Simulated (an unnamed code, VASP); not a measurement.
## Two plane-wave programs on CsBe2

File INCAR:

```
SYSTEM = CsBe2
ALGO     = Fast           ! electronic algorithm
EDIFF    = 1E-7           ! SCF threshold, eV
EDIFFG   = -0.04          ! ionic threshold
ENCUT    = 600            ! plane-wave cutoff, eV
GGA      = PE             ! functional
IBRION   = 2              ! ionic algorithm
ISIF     = 3              ! what is computed and relaxed
ISMEAR   = 0              ! smearing method
LASPH    = .True.         ! aspherical terms in the spheres
LCHARG   = .False.        ! write CHGCAR
LREAL    = .False.        ! projectors in reciprocal space
LWAVE    = .False.        ! write WAVECAR
NELM     = 100            ! most SCF steps
NSW      = 90             ! ionic steps
PREC     = Accurate       ! precision mode
SIGMA    = 0.1            ! smearing width, eV
```

File KPOINTS:

```
k-points
0
Gamma
  6 6 6
  0 0 0
```

POSCAR

```
CsBe2
1.0
    0.0000000000      3.0958981480      3.0958981480
    3.0958981480      0.0000000000      3.0958981480
    3.0958981480      3.0958981480      0.0000000000
Cs Be
1 2
Direct
    0.0000000000      0.0000000000      0.0000000000
    0.2500000000      0.2500000000      0.2500000000
    0.7500000000      0.7500000000      0.7500000000
```

Input for the unnamed code:

```yaml
crystal:
  lattice:
    - [0.0, 3.095898148, 3.095898148]
    - [3.095898148, 0.0, 3.095898148]
    - [3.095898148, 3.095898148, 0.0]
  atoms:
    - { symbol: Cs, position: [0.0, 0.0, 0.0] }
    - { symbol: Be, position: [0.25, 0.25, 0.25] }
    - { symbol: Be, position: [0.75, 0.75, 0.75] }
basis:
  ecutwfc: 420
kpoints:
  mp_grid: { grid: [6, 6, 6] }
hamiltonian:
  xc: pbe
scf:
  occupations: { method: gaussian, width: 0.1 }
  lower_state_search: "off"
output:
  forces: true
  stress: true
  eigenvalues: true
relax:
  adjacent_minimum: "off"
  f_tol: 0.04
  max_steps: 70
  cell: { stress_tol: 0.4 }
```

Alike in both runs: task relaxation of cell and atoms; functional PBE; k mesh 6 × 6 × 6; occupations gaussian, width 0.1 eV; no spin polarisation.

|  | VASP | unnamed code |
| --- | --- | --- |
| version | VASP 6.6.1 | unnamed code |
| potentials or method | VASP PAW PBE potentials, release 64 (Cs_sv, Be), cutoff 600 eV | scalar-relativistic, plane waves, PAW |
| valence electrons in the cell | 13 | 13 |

```csv
,VASP,unnamed code,unnamed code less VASP
"gap on the k mesh at the Fermi level, each at its own relaxed structure (eV)",none,none,-
relaxed volume (Å³/atom),45.98,45.47,-0.517
relaxed length of the cell vector where the two differ most in proportion (Å),5.800,5.778,-0.0218
```

A gap of «none» marks a metal or a gap that the smearing closes.

Spin-orbit coupling is off throughout. Noted on VASP's run: the volume moved by over 15 %.

Cost of the runs:

|  | unnamed code | VASP |
| --- | --- | --- |
| wall time | 13 s | not given |
| run on | 1 thread | 1 core |
| processor | Arm Neoverse V1 | Intel Xeon 6975P-C (Granite Rapids) |
| launch command | `dft run input.yaml --threads 1 --pin off --max-ram 2560MiB --backend cpu --events-out ev --progress --plain --runs-dir out` | `mpirun -np 1 vasp_std > vasp.out` |

Each run was timed once on a host shared with other jobs, which can slow it. The unnamed code's time covers its whole relaxation, of 10 steps. The unnamed code was a development build.
